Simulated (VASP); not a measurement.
# GeB2C2 (P-3m1) in VASP: single point with PBE

Aim: the single point of GeB2C2 with PBE.

Program: VASP 6.6.1. These are calculated values, not measurements. Logs are shortened: lines on timing, memory, paths and dates and some standing lists are left out, and cuts for length are marked.

### 1 The cell of the first run

Symmetry: P-3m1, No. 164, trigonal system. Conventional cell: a = 2.738 Å, b = 2.738 Å, c = 7.366 Å, α = 90.00°, β = 90.00°, γ = 120.00°. Ge (site symmetry -3m) has 6 Ge at 2.74 Å and 6 C at 3.02 Å and 6 B at 3.08 Å within 3.6 Å. Within 2.2 Å of B (site symmetry 3m) lie 4 C at 1.58 to 2.16 Å. Within 2.2 Å of C (site symmetry 3m) lie 4 B at 1.58 to 2.16 Å.

The cell was generated, and may not be a known phase.

### 2 Single point, PBE

Contents of INCAR:

```
  PREC = Accurate
  ENCUT = 600
  EDIFF = 1E-6
  ISMEAR = 0
  SIGMA = 0.2
  LREAL = False
  LASPH = True
  NELM = 120
  ALGO = Normal
  ISIF = 2
  LWAVE = False
  LCHARG = False
  GGA = PE
  NBANDS = 22
  GGA_COMPAT = False
```

Contents of KPOINTS:

```
regular mesh
0
Gamma
  5 5 3
```

Contents of POSCAR:

```
GeB2C2
1.0
    2.7376923504      0.0000000000      0.0000000000
   -1.3688461752      2.3709111232      0.0000000000
    0.0000000000      0.0000000000      7.3655902658
Ge B C
1 2 2
Direct
    0.0000000000      0.0000000000      0.0000000000
    0.6666666667      0.3333333333      0.3583364917
    0.3333333333      0.6666666667      0.6416635083
    0.6666666667      0.3333333333      0.6512506199
    0.3333333333      0.6666666667      0.3487493801
```

Potentials or basis: VASP PAW PBE potentials, release 64 (Ge_d, B, C).

On the command line:

```
$ cat potpaw_PBE.64/Ge_d/POTCAR potpaw_PBE.64/B/POTCAR potpaw_PBE.64/C/POTCAR > POTCAR
$ mpirun -np 1 vasp_std > vasp.out
```

OUTCAR:

```text
PREC = Accurate
   ENCUT = 600
   EDIFF = 1E-6
   ISMEAR = 0
   LREAL = False
   LASPH = True
   NELM = 120
   ISIF = 2
   GGA = PE

 ion  position               nearest neighbor table
   1  0.000  0.000  0.000-
   2  0.667  0.333  0.358-   5 1.58   5 1.58   5 1.58
   3  0.333  0.667  0.642-   4 1.58   4 1.58   4 1.58
   4  0.667  0.333  0.651-   3 1.58   3 1.58   3 1.58
   5  0.333  0.667  0.349-   2 1.58   2 1.58   2 1.58

  LATTYP: Found a hexagonal cell.
 ALAT       =     2.7376923504
 C/A-ratio  =     2.6904375376

  Lattice vectors:

 A1 = (   2.7376923504,   0.0000000000,   0.0000000000)
 A2 = (  -1.3688461752,   2.3709111232,   0.0000000000)
 A3 = (   0.0000000000,   0.0000000000,   7.3655902658)

Analysis of symmetry for initial positions (statically):
=====================================================================
 Subroutine PRICEL returns:
 Original cell was already a primitive cell.

 Routine SETGRP: Setting up the symmetry group for a
 hexagonal supercell.

 Subroutine GETGRP returns: Found 12 space group operations
 (whereof 12 operations were pure point group operations)
 out of a pool of 24 trial point group operations.

The static configuration has the point symmetry D_3d.

Analysis of symmetry for dynamics (positions and initial velocities):
=====================================================================
 Subroutine PRICEL returns:
 Original cell was already a primitive cell.

 Routine SETGRP: Setting up the symmetry group for a
 hexagonal supercell.

 Subroutine GETGRP returns: Found 12 space group operations
 (whereof 12 operations were pure point group operations)
 out of a pool of 24 trial point group operations.

The dynamic configuration has the point symmetry D_3d.

 Subroutine INISYM returns: Found 12 space group operations
 (whereof 12 operations are pure point group operations),
 and found     1 'primitive' translations

----------------------------------------------------------------------------------------

                                     Primitive cell

  volume of cell :      47.8088

  direct lattice vectors                    reciprocal lattice vectors
     2.737692350  0.000000000  0.000000000     0.365271138  0.210889390  0.000000000
    -1.368846175  2.370911123  0.000000000     0.000000000  0.421778780  0.000000000
     0.000000000  0.000000000  7.365590266     0.000000000  0.000000000  0.135766444

  length of vectors
     2.737692350  2.737692350  7.365590266     0.421778780  0.421778780  0.135766444

  position of ions in fractional coordinates (direct lattice)
     0.000000000  0.000000000  0.000000000
     0.666666667  0.333333333  0.358336492
     0.333333333  0.666666667  0.641663508
     0.666666667  0.333333333  0.651250620
     0.333333333  0.666666667  0.348749380

  ion indices of the primitive-cell ions
   primitive index   ion index
                 1           1
                 2           2
                 3           3
                 4           4
                 5           5

----------------------------------------------------------------------------------------

 KPOINTS: regular mesh

Automatic generation of k-mesh.
 Grid dimensions read from file:
 generate k-points for:    5    5    3

 Generating k-lattice:

  Cartesian coordinates                     Fractional coordinates (reciprocal lattice)
     0.073054228  0.042177878  0.000000000     0.200000000  0.000000000  0.000000000
     0.000000000  0.084355756  0.000000000     0.000000000  0.200000000  0.000000000
     0.000000000  0.000000000  0.045255481     0.000000000  0.000000000  0.333333333

  Length of vectors
     0.084355756  0.084355756  0.045255481

  Shift w.r.t. Gamma in fractional coordinates (k-lattice)
     0.000000000  0.000000000  0.000000000

 Subroutine IBZKPT returns following result:
 ===========================================

 Found     12 irreducible k-points:

 Following reciprocal coordinates:
            Coordinates               Weight
  0.000000  0.000000  0.000000      1.000000
  0.200000 -0.000000  0.000000      6.000000
  0.400000 -0.000000  0.000000      6.000000
  0.200000  0.200000  0.000000      6.000000
  0.400000  0.200000  0.000000      6.000000
  0.000000  0.000000  0.333333      2.000000
  0.200000 -0.000000  0.333333      6.000000
  0.000000  0.200000  0.333333      6.000000
  0.400000 -0.000000  0.333333      6.000000
  0.000000  0.400000  0.333333      6.000000
  0.200000  0.200000  0.333333     12.000000
  0.400000  0.200000  0.333333     12.000000
   k-points           NKPTS =     12   k-points in BZ     NKDIM =     12   number of bands    NBANDS=     22
   number of dos      NEDOS =    301   number of ions     NIONS =      5
   total plane-waves  NPLWV =  34560
   dimension x,y,z NGX =    24 NGY =   24 NGZ =   60
   dimension x,y,z NGXF=    48 NGYF=   48 NGZF=  120
   ions per type =               1   2   2
   NGX,Y,Z   is equivalent  to a cutoff of  14.57, 14.57, 13.54 a.u.
   NGXF,Y,Z  is equivalent  to a cutoff of  29.15, 29.15, 27.08 a.u.
 SYSTEM =  unknown system
   PREC   = accura    normal or accurate (medium, high low for compatibility)
   ISTART =      0    job   : 0-new  1-cont  2-samecut
   ICHARG =      2    charge: 1-file 2-atom 10-const
   ISPIN  =      1    spin polarized calculation?
   LNONCOLLINEAR =      F non collinear calculations
   LSORBIT =      F    spin-orbit coupling
   LASPH  =      T    aspherical Exc in radial PAW
   ENCUT  =  600.0 eV  44.10 Ry    6.64 a.u.   5.47  5.47 14.71*2*pi/ulx,y,z
   NELM   =    120;   NELMIN=  2; NELMDL= -5     # of ELM steps
   EDIFF  = 0.1E-05   stopping-criterion for ELM
   LREAL  =      F    real-space projection
   EDIFFG = 0.1E-04   stopping-criterion for IOM
   NSW    =      0    number of steps for IOM
   IBRION =     -1    ionic relax: 0-MD 1-quasi-New 2-CG
   NFREE  =      0    steps in history (QN), initial steepest desc. (CG)
   ISIF   =      2    stress and relaxation
   ISYM   =      2    0-nonsym 1-usesym 2-fastsym
   POTIM  = 0.5000    time-step for ionic-motion
   TEBEG  =    0.0;   TEEND  =   0.0 temperature during run
   PSTRESS=    0.0 pullay stress
   NELECT =      28.0000    total number of electrons
   NUPDOWN=      -1.0000    fix difference up-down
   EMIN   =  10.00;   EMAX   =-10.00  energy-range for DOS
   EFERMI =   0.00;   METHOD = LEGACY
   ISMEAR =     0;   SIGMA  =   0.20  broadening in eV -4-tet -1-fermi 0-gaus
   EFERMI_NEDOS =   21; number of points for ismear=-14 and -15
   IALGO  =     38    algorithm
   IMIX   =      4    mixing-type and parameters
     AMIX     =   0.40;   BMIX     =  1.00
     AMIX_MAG =   1.60;   BMIX_MAG =  1.00
  volume/ion in A,a.u.               =       9.56        64.53
  Fermi-wavevector in a.u.,A,eV,Ry     =   1.369699  2.588355 25.525540  1.876074
  Thomas-Fermi vector in A             =   2.495551
   LORBIT       =      0    0 simple, 1 ext, 2 COOP (PROOUT), +10 PAW based schemes
   GGA     = PE    functional components
   LHFCALC =     F    Hartree Fock is set to
   AEXX    =    0.0000 exact exchange contribution
   IVDW    =     0    specifies the selected vdW correction
   LEPSILON=     F    determine dielectric tensor
   LRPA    =     F    only Hartree local field effects (RPA)
 non-spin polarized calculation
 Gauss-broadening in eV      SIGMA  =   0.20
  energy-cutoff  :      600.00
  volume of cell :       47.81
 maximum number of plane-waves:      1644
 NGX is ok and might be reduce to    24
   NGX = 11   NGY = 11   NGZ = 29

 number of electron      28.0000006 magnetization

 Free energy of the ion-electron system (eV)
  ---------------------------------------------------
  ext. energy  EPLUGINS =         0.00000000
  ---------------------------------------------------
  free energy    TOTEN  =       -34.04880885 eV

  energy without entropy =      -34.02157018  energy(sigma->0) =      -34.03518952

 E-fermi :   6.0790     XC(G=0): -11.6137

 val. band max:        6.0108689562   @ k =   0.4000  -0.0000   0.0000
 cond. band min:       6.6539087929   @ k =   0.2000   0.2000   0.3333
 fundamental gap:      0.6430398367
 Fermi energy:         6.0789692998

 k-point     1 :       0.0000    0.0000    0.0000
  band No.  band energies     occupation
      1     -19.4424      2.00000
      2     -19.3927      2.00000
      3     -19.3927      2.00000
      4     -19.2916      2.00000
      5     -19.2916      2.00000
      6      -9.4505      2.00000
[... 14 lines left out ...]
     21      16.7548      0.00000
     22      17.0269      0.00000

 k-point     2 :       0.2000   -0.0000    0.0000
  band No.  band energies     occupation
      1     -19.4323      2.00000
      2     -19.3747      2.00000
      3     -19.3308      2.00000
      4     -19.3266      2.00000
      5     -19.2993      2.00000
      6      -8.6415      2.00000
[... 14 lines left out ...]
     21      16.8460      0.00000
     22      17.9437      0.00000

 k-point     3 :       0.4000   -0.0000    0.0000
  band No.  band energies     occupation
      1     -19.4707      2.00000
      2     -19.3818      2.00000
      3     -19.3118      2.00000
      4     -19.2955      2.00000
      5     -19.2292      2.00000
      6      -6.3735      2.00000
[... 14 lines left out ...]
     21      15.9393      0.00000
     22      16.7042      0.00000
[... 176 lines left out ...]
 k-point    11 :       0.2000    0.2000    0.3333
  band No.  band energies     occupation
      1     -19.3997      2.00000
      2     -19.3697      2.00000
      3     -19.3623      2.00000
      4     -19.3186      2.00000
      5     -19.2541      2.00000
      6      -7.0231      2.00000
[... 14 lines left out ...]
     21      16.9167      0.00000
     22      17.2093      0.00000

 k-point    12 :       0.4000    0.2000    0.3333
  band No.  band energies     occupation
      1     -19.4050      2.00000
      2     -19.3787      2.00000
      3     -19.3356      2.00000
      4     -19.2924      2.00000
      5     -19.2575      2.00000
      6      -4.8102      2.00000
[... 14 lines left out ...]
     21      16.0112      0.00000
     22      17.4669      0.00000

------------------------ aborting loop because EDIFF is reached ----------------------------------------

  FORCE on cell =-STRESS in cart. coord.  units (eV):
  Direction    XX          YY          ZZ          XY          YZ          ZX
  --------------------------------------------------------------------------------------
  -------------------------------------------------------------------------------------
  Total        0.1008891      0.1008891     -0.0040808      0.0000000      0.0000000      0.0000000
  in kB        3.3810155      3.3810155     -0.1367568      0.0000000      0.0000000      0.0000000
  external PRESSURE =       2.2084247 kB  Pullay stress =       0.0000000 kB

 VOLUME and BASIS-vectors are now :
 -----------------------------------------------------------------------------
  energy-cutoff  :      600.00
  volume of cell :       47.81
      direct lattice vectors                 reciprocal lattice vectors
     2.737692350  0.000000000  0.000000000     0.365271138  0.210889390  0.000000000
    -1.368846175  2.370911123  0.000000000     0.000000000  0.421778780  0.000000000
     0.000000000  0.000000000  7.365590266     0.000000000  0.000000000  0.135766444

 POSITION                                       TOTAL-FORCE (eV/Angst)
 -----------------------------------------------------------------------------------
      0.00000      0.00000      0.00000        -0.000000      0.000000     -0.000000
      1.36885      0.79030      2.63936         0.000000      0.000000     -0.002578
     -0.00000      1.58061      4.72623        -0.000000     -0.000000      0.002578
      1.36885      0.79030      4.79685         0.000000     -0.000000     -0.010395
     -0.00000      1.58061      2.56875         0.000000      0.000000      0.010395
 -----------------------------------------------------------------------------------
    total drift:                                0.000000      0.000000      0.000000

  FREE ENERGIE OF THE ION-ELECTRON SYSTEM (eV)
  ---------------------------------------------------
  free  energy   TOTEN  =       -34.0488088480 eV

  energy  without entropy=      -34.0215701838  energy(sigma->0) =      -34.03518952
```

Wall time 36 s (1 thread of Intel Xeon 8481C, shared host); peak memory 0.18 GiB.

Results:

```
Free energy            : -34.0488 eV
Pressure               : 0.2 GPa
Largest force          : 0.010 eV/Å
Band gap on the k mesh : zero (bands 14 and 15 overlap by 0.79 eV)
```

Forces in eV/Å, atoms in the order of the input:
```
Ge   0.000  0.000  0.000
B    0.000  0.000 -0.003
B    0.000  0.000  0.003
C    0.000  0.000 -0.010
C    0.000  0.000  0.010
```

Stress tensor (GPa, compression positive):
```
 0.34  0.00  0.00
 0.00  0.34  0.00
 0.00  0.00 -0.01
```

Caveat: the k points lie up to 0.53 Å⁻¹ apart, too coarse for converged energies and pressures of a metal.

The gap in the log of VASP goes by the Fermi energy; the results here count the filled bands.